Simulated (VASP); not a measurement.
# Si3Ge3N8 (P-6) in VASP: further runs

Runs on Si3Ge3N8. Level: r2SCAN. Tasks: single point.

Program: VASP 6.6.1. These are calculated values, not measurements. Logs are shortened: lines on timing, memory, paths and dates and some standing lists are left out, and cuts for length are marked.

### Step 1. The cell of the first run

Symmetry: P-6, No. 174, hexagonal system. Conventional cell: a = 7.821 Å, b = 7.821 Å, c = 2.990 Å, α = 90.00°, β = 90.00°, γ = 120.00°. Within 2.3 Å of Si (site symmetry m) lie 4 N at 1.73 to 1.75 Å. Ge (site symmetry m) has 4 N at 1.82 to 1.85 Å within 2.4 Å. N (site symmetry -6) has 3 Si at 1.73 Å within 2.3 Å. Within 2.4 Å of N (site symmetry -6) lie 3 Ge at 1.83 Å. N (site symmetry m) has 1 Si at 1.73 Å and 2 Ge at 1.82 Å within 2.3 Å. N (site symmetry m) has 2 Si at 1.75 Å and 1 Ge at 1.85 Å within 2.3 Å.

### Step 2. Single point, r2SCAN

POSCAR reads:

```
Si3Ge3N8
1.0
    7.8205151073      0.0000000000      0.0000000000
   -3.9102575537      6.7727647536      0.0000000000
    0.0000000000      0.0000000000      2.9901689729
Si Ge N
3 3 8
Direct
    0.2374192009      0.8242866312      0.5000000000
    0.1757133688      0.4131325696      0.5000000000
    0.5868674304      0.7625807991      0.5000000000
    0.3990891632      0.2285502117      0.0000000000
    0.8294610485      0.6009108368      0.0000000000
    0.7714497883      0.1705389515      0.0000000000
    0.3333333333      0.6666666667      0.5000000000
    0.6666666667      0.3333333333      0.0000000000
    0.9823508489      0.6847233212      0.5000000000
    0.3045479022      0.9593775485      0.0000000000
    0.6548296463      0.6954520978      0.0000000000
    0.3152766788      0.2976275277      0.5000000000
    0.0406224515      0.3451703537      0.0000000000
    0.7023724723      0.0176491511      0.5000000000
```

INCAR.step1 reads:

```
SYSTEM = Si3Ge3N8
  PREC = Accurate
  ENCUT = 520
  ISMEAR = -1
  SIGMA = 0.02
  LREAL = .FALSE.
  LASPH = .TRUE.
  NELM = 100
  NBANDS = 60
  GGA = PE
  ALGO = Normal
  EDIFF = 1E-4
  LWAVE = .TRUE.
  LCHARG = .FALSE.
  KPAR = 4
```

INCAR.step2 reads:

```
SYSTEM = Si3Ge3N8
  PREC = Accurate
  ENCUT = 520
  EDIFF = 1E-6
  ISMEAR = -1
  SIGMA = 0.02
  LREAL = .FALSE.
  LASPH = .TRUE.
  NELM = 100
  ALGO = Normal
  ISIF = 2
  LWAVE = .FALSE.
  LCHARG = .TRUE.
  METAGGA = R2SCAN
  LMIXTAU = .TRUE.
  LVHAR = .TRUE.
  NBANDS = 60
  ISTART = 1
  KPAR = 4
```

KPOINTS reads:

```
Automatic mesh
0
G
  6 6 8
  0 0 0
```

Potentials or basis: VASP PAW PBE potentials, release 64 (Si, Ge_d, N).

Run with:

```sh
$ cat potpaw_PBE.64/Si/POTCAR potpaw_PBE.64/Ge_d/POTCAR potpaw_PBE.64/N/POTCAR > POTCAR
$ cp INCAR.step1 INCAR
$ mpirun -np 4 vasp_std > vasp.out
$ cp INCAR.step2 INCAR
$ mpirun -np 4 vasp_std > vasp.out
```

OUTCAR:

```text
SYSTEM = Si3Ge3N8
   PREC = Accurate
   ENCUT = 520
   EDIFF = 1E-6
   ISMEAR = -1
   LREAL = .FALSE.
   LASPH = .TRUE.
   NELM = 100
   ISIF = 2
   METAGGA = R2SCAN
   ISTART = 1

 ion  position               nearest neighbor table
   1  0.237  0.824  0.500-   9 1.73   7 1.73  10 1.75  10 1.75   3 3.00   2 3.00
   2  0.176  0.413  0.500-  12 1.73   7 1.73  13 1.75  13 1.75   3 3.00   1 3.00
   3  0.587  0.763  0.500-  14 1.73   7 1.73  11 1.75  11 1.75   2 3.00   1 3.00
   4  0.399  0.229  0.000-  12 1.82  12 1.82   8 1.83  10 1.85
   5  0.829  0.601  0.000-   9 1.82   9 1.82   8 1.83  11 1.85
   6  0.771  0.171  0.000-  14 1.82  14 1.82   8 1.83  13 1.85
   7  0.333  0.667  0.500-   1 1.73   2 1.73   3 1.73
   8  0.667  0.333  0.000-   6 1.83   5 1.83   4 1.83
   9  0.982  0.685  0.500-   1 1.73   5 1.82   5 1.82
  10  0.305  0.959  0.000-   1 1.75   1 1.75   4 1.85
  11  0.655  0.695  0.000-   3 1.75   3 1.75   5 1.85
  12  0.315  0.298  0.500-   2 1.73   4 1.82   4 1.82
  13  0.041  0.345  0.000-   2 1.75   2 1.75   6 1.85
  14  0.702  0.018  0.500-   3 1.73   6 1.82   6 1.82

  LATTYP: Found a hexagonal cell.
 ALAT       =     7.8205151073
 C/A-ratio  =     0.3823493634

  Lattice vectors:

 A1 = (   7.8205151073,   0.0000000000,   0.0000000000)
 A2 = (  -3.9102575537,   6.7727647536,   0.0000000000)
 A3 = (   0.0000000000,   0.0000000000,   2.9901689729)

Analysis of symmetry for initial positions (statically):
=====================================================================
 Subroutine PRICEL returns:
 Original cell was already a primitive cell.

 Routine SETGRP: Setting up the symmetry group for a
 hexagonal supercell.

 Subroutine GETGRP returns: Found  6 space group operations
 (whereof  6 operations were pure point group operations)
 out of a pool of 24 trial point group operations.

The static configuration has the point symmetry C_3h.

Analysis of symmetry for dynamics (positions and initial velocities):
=====================================================================
 Subroutine PRICEL returns:
 Original cell was already a primitive cell.

 Routine SETGRP: Setting up the symmetry group for a
 hexagonal supercell.

 Subroutine GETGRP returns: Found  6 space group operations
 (whereof  6 operations were pure point group operations)
 out of a pool of 24 trial point group operations.

The dynamic configuration has the point symmetry C_3h.

 Subroutine INISYM returns: Found  6 space group operations
 (whereof  6 operations are pure point group operations),
 and found     1 'primitive' translations

----------------------------------------------------------------------------------------

                                     Primitive cell

  volume of cell :     158.3788

  direct lattice vectors                    reciprocal lattice vectors
     7.820515107  0.000000000  0.000000000     0.127868815  0.073825095  0.000000000
    -3.910257554  6.772764754  0.000000000     0.000000000  0.147650190  0.000000000
     0.000000000  0.000000000  2.990168973     0.000000000  0.000000000  0.334429261

  length of vectors
     7.820515107  7.820515107  2.990168973     0.147650190  0.147650190  0.334429261

  position of ions in fractional coordinates (direct lattice)
     0.237419201  0.824286631  0.500000000
     0.175713369  0.413132570  0.500000000
     0.586867430  0.762580799  0.500000000
     0.399089163  0.228550212  0.000000000
     0.829461049  0.600910837  0.000000000
     0.771449788  0.170538951  0.000000000
     0.333333333  0.666666667  0.500000000
     0.666666667  0.333333333  0.000000000
     0.982350849  0.684723321  0.500000000
     0.304547902  0.959377549  0.000000000
     0.654829646  0.695452098  0.000000000
     0.315276679  0.297627528  0.500000000
     0.040622451  0.345170354  0.000000000
     0.702372472  0.017649151  0.500000000

  ion indices of the primitive-cell ions
   primitive index   ion index
                 1           1
                 2           2
                 3           3
                 4           4
                 5           5
                 6           6
                 7           7
                 8           8
                 9           9
                10          10
                11          11
                12          12
                13          13
                14          14

----------------------------------------------------------------------------------------

 KPOINTS: Automatic mesh

Automatic generation of k-mesh.
 Grid dimensions read from file:
 generate k-points for:    6    6    8

 Generating k-lattice:

  Cartesian coordinates                     Fractional coordinates (reciprocal lattice)
     0.021311469  0.012304182  0.000000000     0.166666667  0.000000000  0.000000000
     0.000000000  0.024608365  0.000000000     0.000000000  0.166666667  0.000000000
     0.000000000  0.000000000  0.041803658     0.000000000  0.000000000  0.125000000

  Length of vectors
     0.024608365  0.024608365  0.041803658

  Shift w.r.t. Gamma in fractional coordinates (k-lattice)
     0.000000000  0.000000000  0.000000000

 Subroutine IBZKPT returns following result:
 ===========================================

 Found     40 irreducible k-points:

 Following reciprocal coordinates:
            Coordinates               Weight
  0.000000  0.000000  0.000000      1.000000
  0.166667  0.000000  0.000000      6.000000
  0.333333 -0.000000  0.000000      6.000000
  0.500000 -0.000000  0.000000      3.000000
  0.166667  0.166667  0.000000      6.000000
  0.333333  0.166667  0.000000      6.000000
[... 16 lines left out ...]
 -0.333333  0.500000 -0.250000     12.000000
  0.333333  0.333333  0.250000      4.000000
 [... further k-points ...]
   k-points           NKPTS =     40   k-points in BZ     NKDIM =     40   number of bands    NBANDS=     60
   number of dos      NEDOS =    301   number of ions     NIONS =     14
   total plane-waves  NPLWV =  86400
   dimension x,y,z NGX =    60 NGY =   60 NGZ =   24
   dimension x,y,z NGXF=   120 NGYF=  120 NGZF=   48
   ions per type =               3   3   8
   NGX,Y,Z   is equivalent  to a cutoff of  12.75, 12.75, 13.34 a.u.
   NGXF,Y,Z  is equivalent  to a cutoff of  25.51, 25.51, 26.69 a.u.
 SYSTEM =  Si3Ge3N8
   PREC   = accura    normal or accurate (medium, high low for compatibility)
   ISTART =      1    job   : 0-new  1-cont  2-samecut
   ICHARG =      0    charge: 1-file 2-atom 10-const
   ISPIN  =      1    spin polarized calculation?
   LNONCOLLINEAR =      F non collinear calculations
   LSORBIT =      F    spin-orbit coupling
   LASPH  =      T    aspherical Exc in radial PAW
   ENCUT  =  520.0 eV  38.22 Ry    6.18 a.u.  14.54 14.54  5.56*2*pi/ulx,y,z
   NELM   =    100;   NELMIN=  2; NELMDL=  0     # of ELM steps
   EDIFF  = 0.1E-05   stopping-criterion for ELM
   LREAL  =      F    real-space projection
   EDIFFG = 0.1E-04   stopping-criterion for IOM
   NSW    =      0    number of steps for IOM
   IBRION =     -1    ionic relax: 0-MD 1-quasi-New 2-CG
   NFREE  =      0    steps in history (QN), initial steepest desc. (CG)
   ISIF   =      2    stress and relaxation
   ISYM   =      2    0-nonsym 1-usesym 2-fastsym
   POTIM  = 0.5000    time-step for ionic-motion
   TEBEG  =    0.0;   TEEND  =   0.0 temperature during run
   PSTRESS=    0.0 pullay stress
   NELECT =      94.0000    total number of electrons
   NUPDOWN=      -1.0000    fix difference up-down
   EMIN   =  10.00;   EMAX   =-10.00  energy-range for DOS
   EFERMI =   0.00;   METHOD = LEGACY
   ISMEAR =    -1;   SIGMA  =   0.02  broadening in eV -4-tet -1-fermi 0-gaus
   EFERMI_NEDOS =   21; number of points for ismear=-14 and -15
   IALGO  =     38    algorithm
   IMIX   =      4    mixing-type and parameters
     AMIX     =   0.40;   BMIX     =  1.00
     AMIX_MAG =   1.60;   BMIX_MAG =  1.00
  volume/ion in A,a.u.               =      11.31        76.34
  Fermi-wavevector in a.u.,A,eV,Ry     =   1.375789  2.599864 25.753035  1.892795
  Thomas-Fermi vector in A             =   2.501093
   LORBIT       =      0    0 simple, 1 ext, 2 COOP (PROOUT), +10 PAW based schemes
   METAGGA = R2SCAN    functional components
   LHFCALC =     F    Hartree Fock is set to
   AEXX    =    0.0000 exact exchange contribution
   IVDW    =     0    specifies the selected vdW correction
   LEPSILON=     F    determine dielectric tensor
   LRPA    =     F    only Hartree local field effects (RPA)
 non-spin polarized calculation
  energy-cutoff  :      520.00
  volume of cell :      158.38
 maximum number of plane-waves:      4325
 NGX is ok and might be reduce to    60
   NGX = 29   NGY = 29   NGZ = 11

 number of electron      94.0000004 magnetization

 Free energy of the ion-electron system (eV)
  ---------------------------------------------------
  ext. energy  EPLUGINS =         0.00000000
  ---------------------------------------------------
  free energy    TOTEN  =      -151.40932428 eV

  energy without entropy =     -151.40932428  energy(sigma->0) =     -151.40932428

 E-fermi :   6.1046     XC(G=0): -11.6235

 val. band max:        5.6628833524   @ k =   0.3333   0.3333   0.0000
 cond. band min:       9.4417567181   @ k =   0.0000   0.0000   0.0000
 fundamental gap:      3.7788733658
 Fermi energy:         6.1046143304

 k-point     1 :       0.0000    0.0000    0.0000
  band No.  band energies     occupation
      1     -19.4982      2.00000
      2     -19.4675      2.00000
      3     -19.4675      2.00000
      4     -19.4128      2.00000
      5     -19.3251      2.00000
      6     -19.3233      2.00000
[... 1477 lines left out ...]
     58      14.1098      0.00000
     59      14.2987      0.00000

 [... further k-points ...]

 [bands above 59 left out]

------------------------ aborting loop because EDIFF is reached ----------------------------------------

  FORCE on cell =-STRESS in cart. coord.  units (eV):
  Direction    XX          YY          ZZ          XY          YZ          ZX
  --------------------------------------------------------------------------------------
  -------------------------------------------------------------------------------------
  Total        0.2819388      0.2819388      0.2268307      0.0001222     -0.0000000      0.0000000
  in kB        2.8521241      2.8521241      2.2946441      0.0012359     -0.0000000      0.0000000
  external PRESSURE =       2.6662974 kB  Pullay stress =       0.0000000 kB

 VOLUME and BASIS-vectors are now :
 -----------------------------------------------------------------------------
  energy-cutoff  :      520.00
  volume of cell :      158.38
      direct lattice vectors                 reciprocal lattice vectors
     7.820515107  0.000000000  0.000000000     0.127868815  0.073825095  0.000000000
    -3.910257554  6.772764754  0.000000000     0.000000000  0.147650190  0.000000000
     0.000000000  0.000000000  2.990168973     0.000000000  0.000000000  0.334429261

 POSITION                                       TOTAL-FORCE (eV/Angst)
 -----------------------------------------------------------------------------------
     -1.36643      5.58270      1.49508        -0.001808     -0.001554     -0.000000
     -0.24129      2.79805      1.49508         0.002250     -0.000789      0.000000
      1.60772      5.16478      1.49508        -0.000442      0.002343     -0.000000
      2.22739      1.54792      0.00000         0.005711     -0.004714      0.000000
      4.13710      4.06983      0.00000        -0.006938     -0.002589     -0.000000
      5.36628      1.15502      0.00000         0.001227      0.007303      0.000000
     -0.00000      4.51518      1.49508         0.000000      0.000000     -0.000000
      3.91026      2.25759      0.00000         0.000000     -0.000000     -0.000000
      5.00505      4.63747      1.49508         0.055318      0.037998     -0.000000
     -1.36969      6.49764      0.00000         0.005738     -0.053602     -0.000000
      2.40171      4.71013      0.00000        -0.049290      0.021832     -0.000000
      1.30183      2.01576      1.49508        -0.060566      0.028908     -0.000000
     -1.03202      2.33776      0.00000         0.043552      0.031770     -0.000000
      5.42390      0.11953      1.49508         0.005248     -0.066905     -0.000000
 -----------------------------------------------------------------------------------
    total drift:                               -0.000033     -0.000068     -0.000001

  FREE ENERGIE OF THE ION-ELECTRON SYSTEM (eV)
  ---------------------------------------------------
  free  energy   TOTEN  =      -151.4093242783 eV

  energy  without entropy=     -151.4093242783  energy(sigma->0) =     -151.40932428
```

Wall time 4.4 min (4 MPI ranks of Intel Xeon Platinum 8488C (Sapphire Rapids), shared host); peak memory 0.5 GiB.

What came out:

```
Free energy            : -151.4093 eV
Pressure               : 0.3 GPa
Largest force          : 0.067 eV/Å
Band gap on the k mesh : 3.78 eV
```

Forces on the atoms (eV/Å):
```
Si  -0.002 -0.002  0.000
Si   0.002 -0.001  0.000
Si   0.000  0.002  0.000
Ge   0.006 -0.005  0.000
Ge  -0.007 -0.003  0.000
Ge   0.001  0.007  0.000
N    0.000  0.000  0.000
N    0.000  0.000  0.000
N    0.055  0.038  0.000
N    0.006 -0.054  0.000
N   -0.049  0.022  0.000
N   -0.061  0.029  0.000
N    0.044  0.032  0.000
N    0.005 -0.067  0.000
```

Levels at points of the mesh, in eV from the valence-band top:
```csv
k point,band 44,band 45,band 46,band 47,band 48,band 49,band 50,band 51
"(0.00, 0.00, 0.00)",-1.04,-0.50,-0.48,0.00,3.78,4.82,4.82,4.82
"(0.50, 0.00, 0.00)",-1.30,-0.63,-0.43,0.00,4.47,4.93,4.98,5.27
"(0.00, 0.00, 0.50)",-1.50,-1.41,-1.41,-1.14,4.90,4.90,5.31,5.31
"(0.50, 0.00, 0.50)",-1.39,-1.38,-1.13,-0.91,4.52,5.28,5.78,6.26
```

Caveat: the PAW data sets were made with another functional, which shifts forces and pressure a little.

[end of part 1 of 2]
